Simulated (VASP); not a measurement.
# CuAu (P4/mmm) in VASP: notebook, part 2 of 2

VASP 6.6.1. Earlier steps stand in the parts before.

**5. Single point, LDA**

Input file INCAR:

```
SYSTEM = CuAu
ALGO = Normal ; EDIFF = 1E-6
ENCUT = 600 ; GGA = CA
GGA_COMPAT = .FALSE. ; ISIF = 2
ISMEAR = 0 ; LASPH = .TRUE.
LCHARG = .FALSE. ; LREAL = .FALSE.
LWAVE = .FALSE. ; NBANDS = 18
NELM = 120 ; PREC = Accurate
SIGMA = 0.05
```

Input file KPOINTS:

```
k-points
0
G
  10 10 8
  0 0 0
```

Input file POSCAR:

```
CuAu
1.0
    2.8107490000      0.0000000000      0.0000000000
    0.0000000000      2.8107490000      0.0000000000
    0.0000000000      0.0000000000      3.6850000000
Cu Au
1 1
Direct
    0.5000000000      0.5000000000      0.5000000000
    0.0000000000      0.0000000000      0.0000000000
```

Potentials or basis: VASP PAW LDA potentials, release 64 (Cu, Au).

On the command line:

```sh
cat potpaw_LDA.64/Cu/POTCAR potpaw_LDA.64/Au/POTCAR > POTCAR
mpirun -np 1 vasp_std > vasp.out
```

OUTCAR:

```text
SYSTEM = CuAu
   EDIFF = 1E-6
   ENCUT = 600
   GGA = CA
   ISIF = 2
   ISMEAR = 0
   LASPH = .TRUE.
   LREAL = .FALSE.
   NELM = 120
   PREC = Accurate

 ion  position               nearest neighbor table
   1  0.500  0.500  0.500-   2 2.71   2 2.71   2 2.71   2 2.71   2 2.71   2 2.71   2 2.71   2 2.71

   2  0.000  0.000  0.000-   1 2.71   1 2.71   1 2.71   1 2.71   1 2.71   1 2.71   1 2.71   1 2.71

  LATTYP: Found a simple tetragonal cell.
 ALAT       =     2.8107490000
 C/A-ratio  =     1.3110384456

  Lattice vectors:

 A1 = (   2.8107490000,   0.0000000000,   0.0000000000)
 A2 = (   0.0000000000,   2.8107490000,   0.0000000000)
 A3 = (   0.0000000000,   0.0000000000,   3.6850000000)

Analysis of symmetry for initial positions (statically):
=====================================================================
 Subroutine PRICEL returns:
 Original cell was already a primitive cell.

 Routine SETGRP: Setting up the symmetry group for a
 simple tetragonal supercell.

 Subroutine GETGRP returns: Found 16 space group operations
 (whereof 16 operations were pure point group operations)
 out of a pool of 16 trial point group operations.

The static configuration has the point symmetry D_4h.

Analysis of symmetry for dynamics (positions and initial velocities):
=====================================================================
 Subroutine PRICEL returns:
 Original cell was already a primitive cell.

 Routine SETGRP: Setting up the symmetry group for a
 simple tetragonal supercell.

 Subroutine GETGRP returns: Found 16 space group operations
 (whereof 16 operations were pure point group operations)
 out of a pool of 16 trial point group operations.

The dynamic configuration has the point symmetry D_4h.

 Subroutine INISYM returns: Found 16 space group operations
 (whereof 16 operations are pure point group operations),
 and found     1 'primitive' translations

----------------------------------------------------------------------------------------

                                     Primitive cell

  volume of cell :      29.1126

  direct lattice vectors                    reciprocal lattice vectors
     2.810749000  0.000000000  0.000000000     0.355777054  0.000000000  0.000000000
     0.000000000  2.810749000  0.000000000     0.000000000  0.355777054  0.000000000
     0.000000000  0.000000000  3.685000000     0.000000000  0.000000000  0.271370421

  length of vectors
     2.810749000  2.810749000  3.685000000     0.355777054  0.355777054  0.271370421

  position of ions in fractional coordinates (direct lattice)
     0.500000000  0.500000000  0.500000000
     0.000000000  0.000000000  0.000000000

  ion indices of the primitive-cell ions
   primitive index   ion index
                 1           1
                 2           2

----------------------------------------------------------------------------------------

 KPOINTS: k-points

Automatic generation of k-mesh.
 Grid dimensions read from file:
 generate k-points for:   10   10    8

 Generating k-lattice:

  Cartesian coordinates                     Fractional coordinates (reciprocal lattice)
     0.035577705  0.000000000  0.000000000     0.100000000  0.000000000  0.000000000
     0.000000000  0.035577705  0.000000000     0.000000000  0.100000000  0.000000000
     0.000000000  0.000000000  0.033921303     0.000000000  0.000000000  0.125000000

  Length of vectors
     0.035577705  0.035577705  0.033921303

  Shift w.r.t. Gamma in fractional coordinates (k-lattice)
     0.000000000  0.000000000  0.000000000

 Subroutine IBZKPT returns following result:
 ===========================================

 Found    105 irreducible k-points:

 Following reciprocal coordinates:
            Coordinates               Weight
  0.000000  0.000000  0.000000      1.000000
  0.100000  0.000000  0.000000      4.000000
  0.200000  0.000000  0.000000      4.000000
  0.300000  0.000000  0.000000      4.000000
  0.400000  0.000000  0.000000      4.000000
  0.500000  0.000000  0.000000      2.000000
[... 16 lines left out ...]
  0.100000  0.000000  0.125000      8.000000
  0.200000  0.000000  0.125000      8.000000
 [... further k-points ...]
   k-points           NKPTS =    105   k-points in BZ     NKDIM =    105   number of bands    NBANDS=     18
   number of dos      NEDOS =    301   number of ions     NIONS =      2
   total plane-waves  NPLWV =  17280
   dimension x,y,z NGX =    24 NGY =   24 NGZ =   30
   dimension x,y,z NGXF=    48 NGYF=   48 NGZF=   60
   ions per type =               1   1
   NGX,Y,Z   is equivalent  to a cutoff of  14.20, 14.20, 13.53 a.u.
   NGXF,Y,Z  is equivalent  to a cutoff of  28.39, 28.39, 27.07 a.u.
 SYSTEM =  CuAu
   PREC   = accura    normal or accurate (medium, high low for compatibility)
   ISTART =      0    job   : 0-new  1-cont  2-samecut
   ICHARG =      2    charge: 1-file 2-atom 10-const
   ISPIN  =      1    spin polarized calculation?
   LNONCOLLINEAR =      F non collinear calculations
   LSORBIT =      F    spin-orbit coupling
   LASPH  =      T    aspherical Exc in radial PAW
   ENCUT  =  600.0 eV  44.10 Ry    6.64 a.u.   5.61  5.61  7.36*2*pi/ulx,y,z
   NELM   =    120;   NELMIN=  2; NELMDL= -5     # of ELM steps
   EDIFF  = 0.1E-05   stopping-criterion for ELM
   LREAL  =      F    real-space projection
   EDIFFG = 0.1E-04   stopping-criterion for IOM
   NSW    =      0    number of steps for IOM
   IBRION =     -1    ionic relax: 0-MD 1-quasi-New 2-CG
   NFREE  =      0    steps in history (QN), initial steepest desc. (CG)
   ISIF   =      2    stress and relaxation
   ISYM   =      2    0-nonsym 1-usesym 2-fastsym
   POTIM  = 0.5000    time-step for ionic-motion
   TEBEG  =    0.0;   TEEND  =   0.0 temperature during run
   PSTRESS=    0.0 pullay stress
   NELECT =      22.0000    total number of electrons
   NUPDOWN=      -1.0000    fix difference up-down
   EMIN   =  10.00;   EMAX   =-10.00  energy-range for DOS
   EFERMI =   0.00;   METHOD = LEGACY
   ISMEAR =     0;   SIGMA  =   0.05  broadening in eV -4-tet -1-fermi 0-gaus
   EFERMI_NEDOS =   21; number of points for ismear=-14 and -15
   IALGO  =     38    algorithm
   IMIX   =      4    mixing-type and parameters
     AMIX     =   0.40;   BMIX     =  1.00
     AMIX_MAG =   1.60;   BMIX_MAG =  1.00
  volume/ion in A,a.u.               =      14.56        98.23
  Fermi-wavevector in a.u.,A,eV,Ry     =   1.491152  2.817868 30.253012  2.223534
  Thomas-Fermi vector in A             =   2.603843
   LORBIT       =      0    0 simple, 1 ext, 2 COOP (PROOUT), +10 PAW based schemes
   GGA     = CA    functional components
   LHFCALC =     F    Hartree Fock is set to
   AEXX    =    0.0000 exact exchange contribution
   IVDW    =     0    specifies the selected vdW correction
   LEPSILON=     F    determine dielectric tensor
   LRPA    =     F    only Hartree local field effects (RPA)
 non-spin polarized calculation
 Gauss-broadening in eV      SIGMA  =   0.05
  energy-cutoff  :      600.00
  volume of cell :       29.11
 maximum number of plane-waves:       991
 NGX is ok and might be reduce to    24

 number of electron      22.0000014 magnetization

 Free energy of the ion-electron system (eV)
  ---------------------------------------------------
  ext. energy  EPLUGINS =         0.00000000
  ---------------------------------------------------
  free energy    TOTEN  =        -9.22016026 eV

  energy without entropy =       -9.21916663  energy(sigma->0) =       -9.21966344

 E-fermi :   8.4851     XC(G=0): -12.9725

 val. band max:        8.4684540518   @ k =   0.5000   0.1000   0.2500
 cond. band min:       8.4858348414   @ k =   0.5000   0.1000   0.5000
 fundamental gap:      0.0173807896
 Fermi energy:         8.4851173804

 k-point     1 :       0.0000    0.0000    0.0000
  band No.  band energies     occupation
      1      -1.2818      2.00000
      2       1.9026      2.00000
      3       2.0651      2.00000
      4       4.4395      2.00000
      5       4.4395      2.00000
      6       5.5231      2.00000
[... 10 lines left out ...]
     17      25.3542      0.00000
     18      25.9363      0.00000

 k-point     2 :       0.1000    0.0000    0.0000
  band No.  band energies     occupation
      1      -1.0496      2.00000
      2       2.0146      2.00000
      3       2.2035      2.00000
      4       4.3021      2.00000
      5       4.4945      2.00000
      6       5.4256      2.00000
[... 10 lines left out ...]
     17      26.0125      0.00000
     18      27.0549      0.00000
[... 442 lines left out ...]
 k-point    24 :       0.2000    0.0000    0.1250
  band No.  band energies     occupation
      1      -0.2242      2.00000
      2       2.2704      2.00000
      3       2.7440      2.00000
      4       3.9162      2.00000
      5       4.6175      2.00000
      6       5.2002      2.00000
[... 10 lines left out ...]
     17      25.7371      0.00000
     18      26.8301      0.00000

 [... further k-points ...]
[... 5 lines left out ...]
  --------------------------------------------------------------------------------------
  -------------------------------------------------------------------------------------
  Total       -1.4119221     -1.4119221     -1.6961820      0.0000000      0.0000000      0.0000000
  in kB      -77.7033426    -77.7033426    -93.3472245      0.0000000      0.0000000      0.0000000
  external PRESSURE =     -82.9179699 kB  Pullay stress =       0.0000000 kB

 VOLUME and BASIS-vectors are now :
 -----------------------------------------------------------------------------
  energy-cutoff  :      600.00
  volume of cell :       29.11
      direct lattice vectors                 reciprocal lattice vectors
     2.810749000  0.000000000  0.000000000     0.355777054  0.000000000  0.000000000
     0.000000000  2.810749000  0.000000000     0.000000000  0.355777054  0.000000000
     0.000000000  0.000000000  3.685000000     0.000000000  0.000000000  0.271370421

 POSITION                                       TOTAL-FORCE (eV/Angst)
 -----------------------------------------------------------------------------------
      1.40537      1.40537      1.84250         0.000000      0.000000      0.000000
      0.00000      0.00000      0.00000         0.000000      0.000000      0.000000
 -----------------------------------------------------------------------------------
    total drift:                                0.000000      0.000000     -0.000000

  FREE ENERGIE OF THE ION-ELECTRON SYSTEM (eV)
  ---------------------------------------------------
  free  energy   TOTEN  =        -9.2201602597 eV

  energy  without entropy=       -9.2191666296  energy(sigma->0) =       -9.21966344
```

stdout:

```text
POSCAR found type information on POSCAR CuAu
 POSCAR found :  2 types and       2 ions
 scaLAPACK will be used
 LDA part: xc-table for (Slater(with rela. corr.)+CA(PZ))
 , standard interpolation
 POSCAR, INCAR and KPOINTS ok, starting setup
 FFT: planning ... GRIDC
 FFT: planning ... GRID_SOFT
 FFT: planning ... GRID
 WAVECAR not read
 entering main loop
```

Wall time 28 s (1 thread of Intel Xeon 8481C, shared host); peak memory 0.19 GiB.

Results:

* Free energy: -9.2202 eV
* Pressure: -8.3 GPa
* Band gap on the k mesh: zero (bands 11 and 12 overlap by 7.28 eV)

Caveat: the cell stands under tension; spin-orbit coupling is left out, which moves the levels of the heavy elements.

**6. Summary**

```csv
smearing,gap on the mesh (eV),pressure (GPa)
gaussian 0.1 eV,none,-8.3
gaussian 0.25 eV,none,-8.3
gaussian 0.025 eV,none,-8.2
gaussian 0.05 eV,none,-8.3
```

Alike in all rows: task single point; level LDA; potentials or basis VASP PAW LDA potentials, release 64 (Cu, Au); no spin polarisation; cell as given; k mesh 10 × 10 × 8; cutoff (eV) 600.

Caveats: the cell stands under tension; spin-orbit coupling is left out, which moves the levels of the heavy elements; so wide a smearing shifts energies and pressures (at least some runs).

Absolute energies hang on the potentials; compare differences alone.
